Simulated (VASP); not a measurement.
Cs, in a box:

```
Cs
1.0
    10.50000    0.00000    0.00000
     0.00000   11.00000    0.00000
     0.00000    0.00000   11.50000
Cs
1
Direct
  0.50000 0.50455 0.50000
```

Base run:

| Quantity | Value |
| --- | --- |
| Program | VASP 6.6.1 |
| Functional | PBEsol |
| Potentials or basis | VASP PAW PBE potentials, release 64 (Cs_sv) |
| Cutoff | 400 eV |
| k mesh | 1 × 1 × 1 |
| Occupations | gaussian, width 0.005 eV |
| Spin | collinear spin |
| Starting moments | [0.5] μB |

Its results: gap between the frontier levels 0.76 eV; net moment 1.00 μB per cell.

After a change of settings the same cell gave: gap between the frontier levels 0.57 eV; net moment 1.00 μB per cell. Which change was it?
A. functional from PBEsol to PBE; dispersion from none to D4
B. functional from PBEsol to PBE; dispersion from none to D3(BJ)
C. functional from PBEsol to PBE
D. functional from PBEsol to RPBE

D.

Caveats: spin-orbit coupling is left out, which moves the levels of the heavy elements.

Cost: 7 timed runs behind this took 47 s to 1.8 min of wall time each (median 1.7 min), on one MPI rank of AMD EPYC 9R45 (Zen 5). Of these: PBE+D3(BJ) single point, 94 s; RPBE single point, 1.8 min. Each time covers all that its run computed. The hosts were shared with other jobs.
